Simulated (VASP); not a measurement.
# PaS (P6_3/mmc) in VASP: single point with LDA

Aim: the single point of PaS with LDA.

Everything below comes from runs of VASP 6.6.1. Logs are shortened: lines on timing, memory, paths and dates and some standing lists are left out, and cuts for length are marked.

## (1) The cell of the first run

Symmetry: P6_3/mmc, No. 194, hexagonal system. The conventional cell has a = 3.599 Å, b = 3.599 Å, c = 7.091 Å, α = 90.00°, β = 90.00°, γ = 120.00°. Within 3.6 Å of Pa (site symmetry -6m2) lie 6 S at 2.73 Å and 6 Pa at 3.60 Å. S (site symmetry -3m) has 6 Pa at 2.73 Å and 8 S at 3.55 to 3.60 Å within 3.6 Å.

## (2) Single point, LDA, collinear spin

The input, INCAR:

```
SYSTEM = PaS
PREC = Accurate ; ENCUT = 520
EDIFF = 1E-6 ; ISMEAR = 0
SIGMA = 0.05 ; LREAL = .FALSE.
LASPH = .TRUE. ; NELM = 150
ALGO = Normal ; ISIF = 2
LWAVE = .FALSE. ; LCHARG = .FALSE.
ISPIN = 2 ; MAGMOM = 0.05 0.05 0 0
LORBIT = 11 ; LMAXMIX = 6
GGA = CA ; NBANDS = 31
```

The input, KPOINTS:

```
regular mesh
0
G
  10 10 6
  0 0 0
```

The input, POSCAR:

```
PaS
1.0
    3.5992387714      0.0000000000      0.0000000000
   -1.7996193857      3.1170322103      0.0000000000
    0.0000000000      0.0000000000      7.0911143981
Pa S
2 2
Direct
    0.3333333333      0.6666666667      0.2500000000
    0.6666666667      0.3333333333      0.7500000000
    0.0000000000      0.0000000000      0.0000000000
    0.0000000000      0.0000000000      0.5000000000
```

Potentials or basis: VASP PAW LDA potentials, release 64 (Pa, S).

Started as:

```bash
$ cat potpaw_LDA.64/Pa/POTCAR potpaw_LDA.64/S/POTCAR > POTCAR
$ mpirun -np 1 vasp_std > vasp.out
```

OUTCAR:

```text
SYSTEM = PaS
   PREC = Accurate
   ENCUT = 520
   EDIFF = 1E-6
   ISMEAR = 0
   LREAL = .FALSE.
   LASPH = .TRUE.
   NELM = 150
   ISIF = 2
   ISPIN = 2
   LORBIT = 11
   GGA = CA

 ion  position               nearest neighbor table
   1  0.333  0.667  0.250-   3 2.73   4 2.73   3 2.73   4 2.73   3 2.73   4 2.73
   2  0.667  0.333  0.750-   3 2.73   4 2.73   3 2.73   4 2.73   3 2.73   4 2.73
   3  0.000  0.000  0.000-   1 2.73   2 2.73   1 2.73   2 2.73   2 2.73   1 2.73
   4  0.000  0.000  0.500-   1 2.73   2 2.73   1 2.73   2 2.73   2 2.73   1 2.73

  LATTYP: Found a hexagonal cell.
 ALAT       =     3.5992387714
 C/A-ratio  =     1.9701705968

  Lattice vectors:

 A1 = (   3.5992387714,   0.0000000000,   0.0000000000)
 A2 = (  -1.7996193857,   3.1170322103,   0.0000000000)
 A3 = (   0.0000000000,   0.0000000000,   7.0911143981)

Analysis of symmetry for initial positions (statically):
=====================================================================
 Subroutine PRICEL returns:
 Original cell was already a primitive cell.

 Routine SETGRP: Setting up the symmetry group for a
 hexagonal supercell.

 Subroutine GETGRP returns: Found 24 space group operations
 (whereof 12 operations were pure point group operations)
 out of a pool of 24 trial point group operations.

The static configuration has the point symmetry D_3d.
 The point group associated with its full space group is D_6h.

Analysis of symmetry for dynamics (positions and initial velocities):
=====================================================================
 Subroutine PRICEL returns:
 Original cell was already a primitive cell.

 Routine SETGRP: Setting up the symmetry group for a
 hexagonal supercell.

 Subroutine GETGRP returns: Found 24 space group operations
 (whereof 12 operations were pure point group operations)
 out of a pool of 24 trial point group operations.

The dynamic configuration has the point symmetry D_3d.
 The point group associated with its full space group is D_6h.

Analysis of structural, dynamic, and magnetic symmetry:
=====================================================================
 Subroutine PRICEL returns:
 Original cell was already a primitive cell.

[... 130 lines left out ...]
   IMIX   =      4    mixing-type and parameters
     AMIX     =   0.40;   BMIX     =  1.00
     AMIX_MAG =   1.60;   BMIX_MAG =  1.00
  volume/ion in A,a.u.               =      19.89       134.22
  Fermi-wavevector in a.u.,A,eV,Ry     =   1.279717  2.418314 22.281923  1.637675
  Thomas-Fermi vector in A             =   2.412186
   LORBIT       =     11    0 simple, 1 ext, 2 COOP (PROOUT), +10 PAW based schemes
   GGA     = CA    functional components
   LHFCALC =     F    Hartree Fock is set to
   AEXX    =    0.0000 exact exchange contribution
   IVDW    =     0    specifies the selected vdW correction
   LEPSILON=     F    determine dielectric tensor
   LRPA    =     F    only Hartree local field effects (RPA)
 spin polarized calculation
 Gauss-broadening in eV      SIGMA  =   0.05
  energy-cutoff  :      520.00
  volume of cell :       79.55
 maximum number of plane-waves:      2174
 NGX is ok and might be reduce to    28
   NGX = 13   NGY = 13   NGZ = 27

 number of electron      38.0000000 magnetization       0.0002063

 Free energy of the ion-electron system (eV)
  ---------------------------------------------------
  ext. energy  EPLUGINS =         0.00000000
  ---------------------------------------------------
  free energy    TOTEN  =       -36.95381727 eV

  energy without entropy =      -36.94567366  energy(sigma->0) =      -36.94974547

 E-fermi :  11.9322     XC(G=0): -11.9361

 val. band max:       11.9284350457   @ k =   0.1000  -0.0000   0.0000
 cond. band min:      11.9386063900   @ k =   0.4000   0.2000   0.0000
 fundamental gap:      0.0101713444
 Fermi energy:        11.9322319690

 spin component 1

 k-point     1 :       0.0000    0.0000    0.0000
  band No.  band energies     occupation
      1     -30.1366      1.00000
      2     -30.0958      1.00000
      3      -8.5425      1.00000
      4      -6.8417      1.00000
      5      -6.1262      1.00000
      6      -6.1262      1.00000
[... 805 lines left out ...]
     30      13.4877      0.00000
     31      13.8980      0.00000

 [... further k-points ...]

 spin component 2

 k-point     1 :       0.0000    0.0000    0.0000
  band No.  band energies     occupation
      1     -30.1364      1.00000
      2     -30.0957      1.00000
      3      -8.5424      1.00000
      4      -6.8416      1.00000
      5      -6.1261      1.00000
      6      -6.1261      1.00000
[... 805 lines left out ...]
     30      13.4879      0.00000
     31      13.8981      0.00000

 [... further k-points ...]
[... 5 lines left out ...]
  --------------------------------------------------------------------------------------
  -------------------------------------------------------------------------------------
  Total       -0.2078584     -0.2078584     -0.0859362      0.0000000      0.0000000      0.0000000
  in kB       -4.1861203     -4.1861203     -1.7306932      0.0000000      0.0000000      0.0000000
  external PRESSURE =      -3.3676446 kB  Pullay stress =       0.0000000 kB

 VOLUME and BASIS-vectors are now :
 -----------------------------------------------------------------------------
  energy-cutoff  :      520.00
  volume of cell :       79.55
      direct lattice vectors                 reciprocal lattice vectors
     3.599238771  0.000000000  0.000000000     0.277836527  0.160408994  0.000000000
    -1.799619386  3.117032210  0.000000000     0.000000000  0.320817987  0.000000000
     0.000000000  0.000000000  7.091114398     0.000000000  0.000000000  0.141021558

 POSITION                                       TOTAL-FORCE (eV/Angst)
 -----------------------------------------------------------------------------------
     -0.00000      2.07802      1.77278        -0.000000     -0.000000      0.000000
      1.79962      1.03901      5.31834         0.000000      0.000000      0.000000
      0.00000      0.00000      0.00000        -0.000000      0.000000      0.000000
      0.00000      0.00000      3.54556        -0.000000      0.000000      0.000000
 -----------------------------------------------------------------------------------
    total drift:                               -0.000000      0.000000     -0.000000

  FREE ENERGIE OF THE ION-ELECTRON SYSTEM (eV)
  ---------------------------------------------------
  free  energy   TOTEN  =       -36.9538172726 eV

  energy  without entropy=      -36.9456736606  energy(sigma->0) =      -36.94974547

 total charge

# of ion       s       p       d       f       tot
--------------------------------------------------
    1        2.145   5.901   1.300   1.522  10.868
    2        2.145   5.901   1.300   1.522  10.868
    3        1.326   2.451   0.000   0.000   3.777
    4        1.326   2.451   0.000   0.000   3.777
--------------------------------------------------
tot          6.942  16.704   2.600   3.044  29.290

 magnetization (x)

# of ion       s       p       d       f       tot
--------------------------------------------------
    1        0.000   0.000   0.000   0.000   0.000
    2        0.000   0.000   0.000   0.000   0.000
    3       -0.000  -0.000   0.000   0.000  -0.000
    4       -0.000  -0.000   0.000   0.000  -0.000
--------------------------------------------------
tot          0.000  -0.000   0.000   0.000   0.000
```

OSZICAR:

```text
N       E                     dE             d eps       ncg     rms          rms(c)
DAV:   1     0.391016285334E+03    0.39102E+03   -0.15365E+04  6944   0.127E+03
DAV:   2     0.280137825283E+02   -0.36300E+03   -0.34288E+03  7414   0.329E+02
DAV:   3    -0.306567980008E+02   -0.58671E+02   -0.55168E+02 10512   0.124E+02
DAV:   4    -0.369210555561E+02   -0.62643E+01   -0.61363E+01 12325   0.389E+01
DAV:   5    -0.371786537554E+02   -0.25760E+00   -0.25677E+00 10700   0.770E+00    0.534E+01
DAV:   6    -0.370102674160E+02    0.16839E+00   -0.41052E-01 12689   0.296E+00    0.326E+01
DAV:   7    -0.369575129934E+02    0.52754E-01   -0.21400E-01 11020   0.214E+00    0.583E-01
DAV:   8    -0.369540556717E+02    0.34573E-02   -0.33642E-02 12253   0.113E+00    0.336E-01
DAV:   9    -0.369538530293E+02    0.20264E-03   -0.24680E-03 11154   0.262E-01    0.197E-01
DAV:  10    -0.369538292899E+02    0.23739E-04   -0.17787E-04 11459   0.768E-02    0.134E-01
DAV:  11    -0.369538187709E+02    0.10519E-04   -0.71639E-05 10946   0.465E-02    0.321E-02
DAV:  12    -0.369538178910E+02    0.87990E-06   -0.14273E-05 12401   0.240E-02    0.153E-02
DAV:  13    -0.369538172726E+02    0.61839E-06   -0.11383E-06  6165   0.740E-03
   1 F= -.36953817E+02 E0= -.36949745E+02  d E =-.814361E-02  mag=     0.0003
```

stdout:

```text
POSCAR found type information on POSCAR PaS
 POSCAR found :  2 types and       4 ions
 scaLAPACK will be used
 LDA part: xc-table for (Slater(with rela. corr.)+CA(PZ))
 , standard interpolation
 POSCAR, INCAR and KPOINTS ok, starting setup
 FFT: planning ... GRIDC
 FFT: planning ... GRID_SOFT
 FFT: planning ... GRID
 WAVECAR not read
 entering main loop
```

Run time: 4.7 min. Hardware: 1 thread of Intel Xeon Platinum 8259CL at 2.50GHz (Skylake/Cascade Lake), shared host; peak memory 0.33 GiB.

What came out:

| Property | Result |
| --- | --- |
| Free energy | -36.9538 eV |
| Pressure | -0.3 GPa |
| Band gap on the k mesh | zero (filled and empty bands overlap) |
| Net moment | 0.00 μB per cell |
| Valence electrons inside the program's atomic spheres | Pa 10.87; S 3.78 |

Levels at points of the mesh, in eV from the Fermi level:
Spin up:
```
           k point  band 15  band 16  band 17  band 18  band 19  band 20  band 21  band 22  band 23  band 24
(0.00, 0.00, 0.00)    -4.40    -3.66    -2.36    -0.91    -0.84    -0.07    -0.07     0.25     0.25     0.56
(0.50, 0.00, 0.00)    -3.93    -3.67    -2.73    -1.06     0.27     0.29     0.41     0.44     0.82     1.02
(0.00, 0.00, 0.50)    -4.47    -4.47    -0.79    -0.79    -0.52    -0.52     0.12     0.12     0.12     0.12
(0.50, 0.00, 0.50)    -4.66    -4.66    -1.31    -1.31     0.33     0.33     0.38     0.38     0.91     0.91
```
Spin down:
| k point | band 17 | band 18 | band 19 | band 20 | band 21 | band 22 |
| --- | --- | --- | --- | --- | --- | --- |
| (0.00, 0.00, 0.00) | -2.36 | -0.91 | -0.84 | -0.07 | -0.07 | 0.25 |
| (0.50, 0.00, 0.00) | -2.73 | -1.06 | 0.27 | 0.29 | 0.41 | 0.44 |
| (0.00, 0.00, 0.50) | -0.79 | -0.79 | -0.52 | -0.52 | 0.12 | 0.12 |
| (0.50, 0.00, 0.50) | -1.31 | -1.31 | 0.33 | 0.33 | 0.38 | 0.38 |

Caveat: spin-orbit coupling is left out, which moves the levels of the heavy elements.
